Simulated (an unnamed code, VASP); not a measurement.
# SnO2: VASP beside the unnamed code

INCAR

```
PREC = Accurate
ENCUT = 520
EDIFF = 1E-6
ISMEAR = 0
SIGMA = 0.05
LREAL = False
LASPH = True
NELM = 80
ALGO = Normal
ISIF = 2
LWAVE = False
LCHARG = False
GGA = CA
NBANDS = 35
```

The input KPOINTS:

```
regular mesh
0
Gamma
  6 6 8
```

POSCAR

```
SnO2
1.0
    4.9337286921      0.0000000000      0.0000000000
    0.0000000000      4.5116553947      0.0000000000
    0.0000000000      0.0000000000      3.1900194031
Sn O
2 4
Direct
    0.5000000000      0.5000000000      0.5000000000
    0.0000000000      0.0000000000      0.0000000000
    0.3055669669      0.3065721211      0.0000000000
    0.8055669669      0.1934278789      0.5000000000
    0.1944330331      0.8065721211      0.5000000000
    0.6944330331      0.6934278789      0.0000000000
```

Input for the unnamed code:

```yaml
crystal:
  lattice:
    - [4.9337286921, 0.0, 0.0]
    - [0.0, 4.5116553947, 0.0]
    - [0.0, 0.0, 3.1900194031]
  atoms:
    - { symbol: Sn, position: [0.5, 0.5, 0.5] }
    - { symbol: Sn, position: [0.0, 0.0, 0.0] }
    - { symbol: O, position: [0.3055669669, 0.3065721211, 0.0] }
    - { symbol: O, position: [0.8055669669, 0.1934278789, 0.5] }
    - { symbol: O, position: [0.1944330331, 0.8065721211, 0.5] }
    - { symbol: O, position: [0.6944330331, 0.6934278789, 0.0] }
basis:
  ecutwfc: 420
kpoints:
  mp_grid: { grid: [6, 6, 8] }
hamiltonian:
  xc: lda
scf:
  occupations: { method: gaussian, width: 0.05 }
output:
  forces: true
  stress: true
  eigenvalues: true
```

Change from the starting cell: strain +0.0450 x Voigt [1, -1, 0, 0, 0, 0], atoms carried along.

Alike in both runs: task single point; functional LDA; k mesh 6 × 6 × 8; occupations gaussian, width 0.05 eV; no spin polarisation.

```csv
,VASP,unnamed code
version,VASP 6.6.1,unnamed code
potentials or method,"VASP PAW LDA potentials, release 64 (Sn_d, O)","scalar-relativistic, plane waves, PAW"
plane-wave cutoff (eV),520,420
valence electrons in the cell,52,52
```

|  | VASP | unnamed code | unnamed code less VASP |
| --- | --- | --- | --- |
| gap on the k mesh at the Fermi level (eV) | 1.15 | 1.12 | -0.035 |
| least direct gap on the mesh (eV) | 1.15 | 1.12 | -0.035 |
| pressure (GPa) | 1.1 | 0.0 | -1.07 |
| traceless stress, the component that is largest in VASP (GPa) | -3.93 | -3.86 | +0.068 |
| rms of the force components (eV/Å) | 0.031 | 0.036 | +0.0047 |

LDA's correlation is that of Perdew and Zunger in VASP and of Perdew and Wang (1992) in the unnamed code. Atom by atom the forces differ by 0.010 eV/Å (rms over components).

How long it took:

|  | VASP | unnamed code |
| --- | --- | --- |
| wall time | not given | 19 s |
| run on | 1 core | 1 thread |
| processor | Intel Xeon 6975P-C (Granite Rapids) | Intel Xeon at 2.5 GHz (Skylake/Cascade Lake) |
| launch command | `mpirun -np 1 vasp_std > vasp.out` | `dft run input.yaml --threads 1 --pin off --max-ram 2560MiB --backend cpu --events-out ev --progress --plain --runs-dir out` |

Each run was timed once on a shared host, so it is rough. A time includes anything else that the run computed. The unnamed code was a development build. These times show the scale of the cost.
